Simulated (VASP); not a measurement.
# In4P5 in VASP: settings compared

Aim: see how the results for In4P5 move with the level of theory and the settings. Levels: PBE, PBEsol. Tasks: single point.

Everything below comes from runs of VASP 6.6.1. Logs are shortened: lines on timing, memory, paths and dates and some standing lists are left out, and cuts for length are marked.

## Step 1: The cell of the first run

The cell holds a slab with vacuum, 9 atoms: a = 4.157 Å, b = 4.157 Å, c = 26.756 Å, α = 90.00°, β = 90.00°, γ = 90.00°.

## Step 2: Single point, PBE

Contents of INCAR:

```
  PREC = Accurate
  ENCUT = 520
  EDIFF = 1E-6
  ISMEAR = 0
  SIGMA = 0.05
  LREAL = False
  LASPH = True
  NELM = 60
  ALGO = Normal
  ISIF = 2
  LWAVE = False
  LCHARG = False
  LDIPOL = True
  IDIPOL = 3
  DIPOL = 0.5 0.5 0.500
  GGA = PE
  NBANDS = 48
```

Contents of KPOINTS:

```
regular mesh
0
Gamma
  8 8 1
```

Contents of POSCAR:

```
In4P5
1.0
    4.1565024009      0.0000000000      0.0000000000
    0.0000000000      4.1565024009      0.0000000000
    0.0000000000      0.0000000000     26.7563641348
P In
5 4
Direct
    0.0000000000      0.5000000000      0.2803071435
    0.5000000000      0.0000000000      0.3901535717
    0.0000000000      0.5000000000      0.5000000000
    0.5000000000      0.0000000000      0.6098464283
    0.0000000000      0.5000000000      0.7196928565
    0.5000000000      0.5000000000      0.3352303576
    0.0000000000      0.0000000000      0.4450767859
    0.5000000000      0.5000000000      0.5549232141
    0.0000000000      0.0000000000      0.6647696424
```

Potentials or basis: VASP PAW PBE potentials, release 64 (P, In_d).

On the command line:

```console
> cat potpaw_PBE.64/P/POTCAR potpaw_PBE.64/In_d/POTCAR > POTCAR
> mpirun -np 1 vasp_std > vasp.out
```

OUTCAR:

```text
PREC = Accurate
   ENCUT = 520
   EDIFF = 1E-6
   ISMEAR = 0
   LREAL = False
   LASPH = True
   NELM = 60
   ISIF = 2
   GGA = PE

 ion  position               nearest neighbor table
   1  0.000  0.500  0.280-   6 2.55   6 2.55
   2  0.500  0.000  0.390-   6 2.55   6 2.55   7 2.55   7 2.55
   3  0.000  0.500  0.500-   7 2.55   8 2.55   7 2.55   8 2.55
   4  0.500  0.000  0.610-   9 2.55   9 2.55   8 2.55   8 2.55
   5  0.000  0.500  0.720-   9 2.55   9 2.55
   6  0.500  0.500  0.335-   1 2.55   1 2.55   2 2.55   2 2.55
   7  0.000  0.000  0.445-   3 2.55   3 2.55   2 2.55   2 2.55
   8  0.500  0.500  0.555-   3 2.55   3 2.55   4 2.55   4 2.55
   9  0.000  0.000  0.665-   4 2.55   5 2.55   5 2.55   4 2.55

  LATTYP: Found a simple tetragonal cell.
 ALAT       =     4.1565024009
 C/A-ratio  =     6.4372305256

  Lattice vectors:

 A1 = (   4.1565024009,   0.0000000000,   0.0000000000)
 A2 = (   0.0000000000,   4.1565024009,   0.0000000000)
 A3 = (   0.0000000000,   0.0000000000,  26.7563641348)

Analysis of symmetry for initial positions (statically):
=====================================================================
 Subroutine PRICEL returns:
 Original cell was already a primitive cell.

 Routine SETGRP: Setting up the symmetry group for a
 simple tetragonal supercell.

 Subroutine GETGRP returns: Found  8 space group operations
 (whereof  4 operations were pure point group operations)
 out of a pool of 16 trial point group operations.

The static configuration has the point symmetry C_2v.
 The point group associated with its full space group is D_2d.

Analysis of symmetry for dynamics (positions and initial velocities):
=====================================================================
 Subroutine PRICEL returns:
 Original cell was already a primitive cell.

 Routine SETGRP: Setting up the symmetry group for a
 simple tetragonal supercell.

 Subroutine GETGRP returns: Found  8 space group operations
 (whereof  4 operations were pure point group operations)
 out of a pool of 16 trial point group operations.

The dynamic configuration has the point symmetry C_2v.
 The point group associated with its full space group is D_2d.

 Subroutine INISYM returns: Found  8 space group operations
 (whereof  4 operations are pure point group operations),
 and found     1 'primitive' translations

----------------------------------------------------------------------------------------

                                     Primitive cell

  volume of cell :     462.2567

  direct lattice vectors                    reciprocal lattice vectors
     4.156502401  0.000000000  0.000000000     0.240586893  0.000000000  0.000000000
     0.000000000  4.156502401  0.000000000     0.000000000  0.240586893  0.000000000
     0.000000000  0.000000000 26.756364135     0.000000000  0.000000000  0.037374286

  length of vectors
     4.156502401  4.156502401 26.756364135     0.240586893  0.240586893  0.037374286

  position of ions in fractional coordinates (direct lattice)
     0.000000000  0.500000000  0.280307144
     0.500000000  0.000000000  0.390153572
     0.000000000  0.500000000  0.500000000
     0.500000000  0.000000000  0.609846428
     0.000000000  0.500000000  0.719692857
     0.500000000  0.500000000  0.335230358
     0.000000000  0.000000000  0.445076786
     0.500000000  0.500000000  0.554923214
     0.000000000  0.000000000  0.664769642

  ion indices of the primitive-cell ions
   primitive index   ion index
                 1           1
                 2           2
                 3           3
                 4           4
                 5           5
                 6           6
                 7           7
                 8           8
                 9           9

----------------------------------------------------------------------------------------

 KPOINTS: regular mesh

Automatic generation of k-mesh.
 Grid dimensions read from file:
 generate k-points for:    8    8    1

 Generating k-lattice:

  Cartesian coordinates                     Fractional coordinates (reciprocal lattice)
     0.030073362  0.000000000  0.000000000     0.125000000  0.000000000  0.000000000
     0.000000000  0.030073362  0.000000000     0.000000000  0.125000000  0.000000000
     0.000000000  0.000000000  0.037374286     0.000000000  0.000000000  1.000000000

  Length of vectors
     0.030073362  0.030073362  0.037374286

  Shift w.r.t. Gamma in fractional coordinates (k-lattice)
     0.000000000  0.000000000  0.000000000

 Subroutine IBZKPT returns following result:
 ===========================================

 Found     15 irreducible k-points:

 Following reciprocal coordinates:
            Coordinates               Weight
  0.000000  0.000000  0.000000      1.000000
  0.125000  0.000000  0.000000      4.000000
  0.250000  0.000000  0.000000      4.000000
  0.375000  0.000000  0.000000      4.000000
  0.500000  0.000000  0.000000      2.000000
  0.125000  0.125000  0.000000      4.000000
  0.250000  0.125000  0.000000      8.000000
  0.375000  0.125000  0.000000      8.000000
  0.500000  0.125000  0.000000      4.000000
  0.250000  0.250000  0.000000      4.000000
  0.375000  0.250000  0.000000      8.000000
  0.500000  0.250000  0.000000      4.000000
  0.375000  0.375000  0.000000      4.000000
  0.500000  0.375000  0.000000      4.000000
  0.500000  0.500000  0.000000      1.000000
   k-points           NKPTS =     15   k-points in BZ     NKDIM =     15   number of bands    NBANDS=     48
   number of dos      NEDOS =    301   number of ions     NIONS =      9
   total plane-waves  NPLWV = 204800
   dimension x,y,z NGX =    32 NGY =   32 NGZ =  200
   dimension x,y,z NGXF=    64 NGYF=   64 NGZF=  400
   ions per type =               5   4
   NGX,Y,Z   is equivalent  to a cutoff of  12.80, 12.80, 12.43 a.u.
   NGXF,Y,Z  is equivalent  to a cutoff of  25.60, 25.60, 24.85 a.u.
 SYSTEM =  unknown system
   PREC   = accura    normal or accurate (medium, high low for compatibility)
   ISTART =      0    job   : 0-new  1-cont  2-samecut
   ICHARG =      2    charge: 1-file 2-atom 10-const
   ISPIN  =      1    spin polarized calculation?
   LNONCOLLINEAR =      F non collinear calculations
   LSORBIT =      F    spin-orbit coupling
   LASPH  =      T    aspherical Exc in radial PAW
   ENCUT  =  520.0 eV  38.22 Ry    6.18 a.u.   7.73  7.73 49.75*2*pi/ulx,y,z
   NELM   =     60;   NELMIN=  2; NELMDL= -5     # of ELM steps
   EDIFF  = 0.1E-05   stopping-criterion for ELM
   LREAL  =      F    real-space projection
   EDIFFG = 0.1E-04   stopping-criterion for IOM
   NSW    =      0    number of steps for IOM
   IBRION =     -1    ionic relax: 0-MD 1-quasi-New 2-CG
   NFREE  =      0    steps in history (QN), initial steepest desc. (CG)
   ISIF   =      2    stress and relaxation
   ISYM   =      2    0-nonsym 1-usesym 2-fastsym
   POTIM  = 0.5000    time-step for ionic-motion
   TEBEG  =    0.0;   TEEND  =   0.0 temperature during run
   PSTRESS=    0.0 pullay stress
   NELECT =      77.0000    total number of electrons
   NUPDOWN=      -1.0000    fix difference up-down
   EMIN   =  10.00;   EMAX   =-10.00  energy-range for DOS
   EFERMI =   0.00;   METHOD = LEGACY
   ISMEAR =     0;   SIGMA  =   0.05  broadening in eV -4-tet -1-fermi 0-gaus
   EFERMI_NEDOS =   21; number of points for ismear=-14 and -15
   IALGO  =     38    algorithm
   IMIX   =      4    mixing-type and parameters
     AMIX     =   0.40;   BMIX     =  1.00
     AMIX_MAG =   1.60;   BMIX_MAG =  1.00
  volume/ion in A,a.u.               =      51.36       346.61
  Fermi-wavevector in a.u.,A,eV,Ry     =   0.900763  1.702196 11.039421  0.811375
  Thomas-Fermi vector in A             =   2.023761
   LORBIT       =      0    0 simple, 1 ext, 2 COOP (PROOUT), +10 PAW based schemes
   GGA     = PE    functional components
   LHFCALC =     F    Hartree Fock is set to
   AEXX    =    0.0000 exact exchange contribution
   IVDW    =     0    specifies the selected vdW correction
   LEPSILON=     F    determine dielectric tensor
   LRPA    =     F    only Hartree local field effects (RPA)
 non-spin polarized calculation
 Gauss-broadening in eV      SIGMA  =   0.05
  energy-cutoff  :      520.00
  volume of cell :      462.26
 maximum number of plane-waves:     12488
 NGX is ok and might be reduce to    32

 dipolmoment           0.000000      0.000000      0.000000 electrons x Angstroem

 number of electron      77.0000012 magnetization

 dipolmoment           0.000000      0.000000     -0.000000 electrons x Angstroem

 Free energy of the ion-electron system (eV)
  ---------------------------------------------------
  ext. energy  EPLUGINS =         0.00000000
  ---------------------------------------------------
  free energy    TOTEN  =       -34.87700085 eV

  energy without entropy =      -34.87005209  energy(sigma->0) =      -34.87352647

 E-fermi :  -0.8622     XC(G=0):  -5.1305

 val. band max:       -0.8807588194   @ k =   0.1250   0.1250   0.0000
 cond. band min:      -0.8471735703   @ k =   0.1250   0.0000   0.0000
 fundamental gap:      0.0335852491
 Fermi energy:        -0.8622239070

 k-point     1 :       0.0000    0.0000    0.0000
  band No.  band energies     occupation
      1     -15.0978      2.00000
      2     -15.0077      2.00000
      3     -14.9298      2.00000
      4     -14.9298      2.00000
      5     -14.8786      2.00000
      6     -14.8786      2.00000
[... 40 lines left out ...]
     47       2.7333      0.00000
     48       3.0784      0.00000

 k-point     2 :       0.1250    0.0000    0.0000
  band No.  band energies     occupation
      1     -15.0916      2.00000
      2     -15.0034      2.00000
      3     -14.9417      2.00000
      4     -14.9278      2.00000
      5     -14.8872      2.00000
      6     -14.8807      2.00000
[... 40 lines left out ...]
     47       3.1733      0.00000
     48       3.4740      0.00000

 k-point     3 :       0.2500    0.0000    0.0000
  band No.  band energies     occupation
      1     -15.0794      2.00000
      2     -14.9991      2.00000
      3     -14.9658      2.00000
      4     -14.9223      2.00000
      5     -14.9030      2.00000
      6     -14.8865      2.00000
[... 40 lines left out ...]
     47       3.9092      0.00000
     48       4.0812      0.00000

 k-point     4 :       0.3750    0.0000    0.0000
  band No.  band energies     occupation
      1     -15.0722      2.00000
      2     -15.0108      2.00000
      3     -14.9765      2.00000
      4     -14.9148      2.00000
      5     -14.9115      2.00000
      6     -14.8945      2.00000
[... 499 lines left out ...]
     47       3.6020      0.00000
     48       3.9331      0.00000

 k-point    14 :       0.5000    0.3750    0.0000
  band No.  band energies     occupation
      1     -15.1170      2.00000
      2     -15.0398      2.00000
      3     -15.0088      2.00000
      4     -14.8805      2.00000
      5     -14.8615      2.00000
      6     -14.8612      2.00000
[... 40 lines left out ...]
     47       3.5675      0.00000
     48       3.5927      0.00000

 k-point    15 :       0.5000    0.5000    0.0000
  band No.  band energies     occupation
      1     -15.1251      2.00000
      2     -15.0465      2.00000
      3     -15.0133      2.00000
      4     -14.8761      2.00000
      5     -14.8527      2.00000
      6     -14.8527      2.00000
[... 40 lines left out ...]
     47       3.3736      0.00000
     48       3.3736      0.00000

------------------------ aborting loop because EDIFF is reached ----------------------------------------

 vacuum level on the upper side and lower side of the slab       (xc-potential included)        -0.178        -0.178

  FORCE on cell =-STRESS in cart. coord.  units (eV):
  Direction    XX          YY          ZZ          XY          YZ          ZX
  --------------------------------------------------------------------------------------
  -------------------------------------------------------------------------------------
  Total        0.9157915      0.9157915      3.2805788      0.0000000      0.0000000      0.0000000
  in kB        3.1741250      3.1741250     11.3704563      0.0000000      0.0000000      0.0000000
  external PRESSURE =       5.9062354 kB  Pullay stress =       0.0000000 kB

 VOLUME and BASIS-vectors are now :
 -----------------------------------------------------------------------------
  energy-cutoff  :      520.00
  volume of cell :      462.26
      direct lattice vectors                 reciprocal lattice vectors
     4.156502401  0.000000000  0.000000000     0.240586893  0.000000000  0.000000000
     0.000000000  4.156502401  0.000000000     0.000000000  0.240586893  0.000000000
     0.000000000  0.000000000 26.756364135     0.000000000  0.000000000  0.037374286

 POSITION                                       TOTAL-FORCE (eV/Angst)
 -----------------------------------------------------------------------------------
      0.00000      2.07825      7.50000         0.000000      0.000000     -0.110122
      2.07825      0.00000     10.43909         0.000000      0.000000      0.290129
      0.00000      2.07825     13.37818         0.000000      0.000000      0.000000
      2.07825      0.00000     16.31727         0.000000      0.000000     -0.290129
      0.00000      2.07825     19.25636         0.000000      0.000000      0.110122
      2.07825      2.07825      8.96955         0.000000      0.000000     -0.381097
      0.00000      0.00000     11.90864         0.000000      0.000000     -0.136254
      2.07825      2.07825     14.84773         0.000000      0.000000      0.136254
      0.00000      0.00000     17.78682         0.000000      0.000000      0.381097
 -----------------------------------------------------------------------------------
    total drift:                                0.000000      0.000000     -0.000000

  FREE ENERGIE OF THE ION-ELECTRON SYSTEM (eV)
  ---------------------------------------------------
  free  energy   TOTEN  =       -34.8770008491 eV

  energy  without entropy=      -34.8700520941  energy(sigma->0) =      -34.87352647

 vacuum level on the upper side and lower side of the slab         5.238         5.238
```

Wall time 15 min (1 thread of Intel Xeon 8259CL, shared host); peak memory 0.59 GiB.

Results:

- Free energy: -34.8770 eV
- Largest force: 0.381 eV/Å
- Band gap on the k mesh: zero (an odd number of electrons rules out a gap without spin polarisation)

Forces on the atoms (eV/Å):
```
P    0.000  0.000 -0.110
P    0.000  0.000  0.290
P    0.000  0.000  0.000
P    0.000  0.000 -0.290
P    0.000  0.000  0.110
In   0.000  0.000 -0.381
In   0.000  0.000 -0.136
In   0.000  0.000  0.136
In   0.000  0.000  0.381
```

Caveat: spin-orbit coupling is left out, which moves the levels of the heavy elements; an odd number of electrons without spin polarisation forces a metal; a magnetic or distorted state may lie lower.

## Step 3: Single point, PBEsol

Contents of INCAR:

```
PREC = Accurate ; ENCUT = 520
EDIFF = 1E-7 ; ISMEAR = -1
SIGMA = 0.3 ; LREAL = F
LASPH = T ; NELM = 100
ALGO = Normal ; ISIF = 2
LWAVE = F ; LCHARG = T
LDIPOL = T ; IDIPOL = 3
DIPOL = 0.5 0.5 0.500 ; GGA = PS
LELF = T ; LVHAR = T
LVACPOTAV = T ; NBANDS = 48
```

KPOINTS is that of step 2.

POSCAR is that of step 2.

Potentials or basis: VASP PAW PBE potentials, release 64 (P, In_d).

On the command line:

```console
> cat potpaw_PBE.64/P/POTCAR potpaw_PBE.64/In_d/POTCAR > POTCAR
> mpirun -np 1 vasp_std > vasp.out
```

Wall time 17 min (1 thread of Intel Xeon 8259CL, shared host); peak memory 0.59 GiB.

Results (log left out):

| Item | Value |
| --- | --- |
| Free energy | -38.7632 eV |
| Largest force | 0.426 eV/Å |
| Band gap on the k mesh | zero (an odd number of electrons rules out a gap without spin polarisation) |

Forces on the atoms (eV/Å):
```
P    0.000  0.000  0.180
P    0.000  0.000  0.277
P    0.000  0.000  0.000
P    0.000  0.000 -0.277
P    0.000  0.000 -0.180
In   0.000  0.000 -0.426
In   0.000  0.000 -0.102
In   0.000  0.000  0.102
In   0.000  0.000  0.426
```

Levels at points of the mesh, in eV from the Fermi level:
```
           k point  band 35  band 36  band 37  band 38  band 39  band 40  band 41  band 42  band 43  band 44
(0.00, 0.00, 0.00)    -0.94    -0.17    -0.17     0.06     0.70     0.70     1.60     1.80     2.09     2.61
(0.50, 0.00, 0.00)    -1.02    -0.89    -0.57    -0.47    -0.35     0.87     1.97     2.01     2.72     2.98
(0.50, 0.50, 0.00)    -2.27    -2.27    -0.99    -0.90    -0.65    -0.65     2.18     2.39     2.72     2.72
```

Caveat: so wide a smearing shifts energies and pressures; the PAW data sets were made with another functional, which shifts forces and pressure a little; spin-orbit coupling is left out, which moves the levels of the heavy elements; an odd number of electrons without spin polarisation forces a metal; a magnetic or distorted state may lie lower.

[end of part 1 of 2]

The gap in the log of VASP goes by the Fermi energy; the results here count the filled bands.